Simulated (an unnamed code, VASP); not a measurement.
One calculation of SnPbO2, two programs

```
CELL_PARAMETERS angstrom
5.69803 0.00000 -0.35936
0.00000 4.63035 0.00000
-0.38598 0.00000 6.19012
ATOMIC_POSITIONS crystal
Sn 0.00310 0.25000 0.20980
Sn 0.99690 0.75000 0.79020
Pb 0.45745 0.25000 0.76974
Pb 0.54255 0.75000 0.23026
O 0.63064 0.25000 0.12840
O 0.07420 0.25000 0.88293
O 0.92580 0.75000 0.11707
O 0.36936 0.75000 0.87160
```

Alike in both runs: functional PBE; k mesh 2 × 3 × 2; occupations gaussian, width 0.15 eV; no spin polarisation.

The unnamed code relaxed the structure, and its values are those at the end. VASP's run is a single point on that final structure, the one shown.

|  | VASP | unnamed code |
| --- | --- | --- |
| version | VASP 6.6.1 | unnamed code |
| potentials or method | VASP PAW PBE potentials, release 64 (Sn_d, Pb_d, O), cutoff 520 eV | scalar-relativistic, plane waves, PAW |
| valence electrons in the cell | 80 | 80 |

|  | VASP | unnamed code | unnamed code less VASP |
| --- | --- | --- | --- |
| gap on the k mesh at the Fermi level (eV) | 1.64 | 1.64 | +0.006 |
| least direct gap on the mesh (eV) | 1.86 | 1.87 | +0.006 |
| pressure (GPa) | 0.0 | -0.1 | -0.10 |
| rms of the force components (eV/Å) | 0.036 | 0.035 | -0.0007 |

The k mesh is coarse, so the values compare programs but aren't converged. Spin-orbit coupling is off throughout.

Cost of the runs:

|  | unnamed code | VASP |
| --- | --- | --- |
| wall time | 34 s | not given |
| run on | 1 thread | 1 core |
| processor | AMD EPYC 7R43 (Zen 3) | AMD EPYC 7R13 |
| launch command | `dft run input.yaml --threads 1 --pin off --max-ram 2560MiB --backend cpu --events-out ev --progress --plain --runs-dir out` | `mpirun -np 1 vasp_std > vasp.out` |

Each time is that of a single run on a shared host, so it is rough. The unnamed code's time covers its whole relaxation, of 10 steps. The unnamed code was a development build. These times show the scale of the cost.
